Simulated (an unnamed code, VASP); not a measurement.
# Two plane-wave programs on ZrC

```xyz
2
Lattice="0.0000 2.3650 2.3650 2.3650 0.0000 2.3650 2.3650 2.3650 0.0000" Properties=species:S:1:pos:R:3 pbc="T T T"
Zr    2.3650    2.3650    2.3650
C     0.0000    0.0000    0.0000
```

Alike in both runs: task single point; functional r2SCAN; k mesh 6 × 6 × 6; occupations gaussian, width 0.1 eV; no spin polarisation.

|  | VASP | unnamed code |
| --- | --- | --- |
| version | VASP 6.6.1 | unnamed code |
| potentials or method | VASP PAW PBE potentials, release 64 (Zr_sv, C) | scalar-relativistic, plane waves, PAW |
| plane-wave cutoff (eV) | 520 | 500 |
| valence electrons in the cell | 16 | 16 |

The unnamed code gave:

```
gap on the k mesh at the Fermi level (eV) : none
pressure (GPa)                            : -2.7
```

Question: Which values does VASP return?

Answer: gap on the k mesh at the Fermi level (eV): none; pressure (GPa): -2.4.

VASP's potentials were made for PBE, not for r2SCAN. A gap of «none» marks a metal or a gap that the smearing closes. With one functional, cell and mesh, what is left measures potentials, basis and numerics.

The k mesh is coarse, so the values compare programs but aren't converged.

Time and hardware:

|  | VASP | unnamed code |
| --- | --- | --- |
| wall time | not given | 1.3 s |
| run on | 1 core | 1 thread |
| processor | Intel Xeon 8481C | Arm Neoverse V2 |
| launch command | `mpirun -np 1 vasp_std > vasp.out` | `dft run input.yaml --threads 1 --pin off --max-ram 2560MiB --backend cpu --events-out ev --progress --plain --runs-dir out` |

Each time is that of a single run on a host shared with other jobs, which can slow it. A run may also have computed things that aren't shown. The unnamed code was a development build.
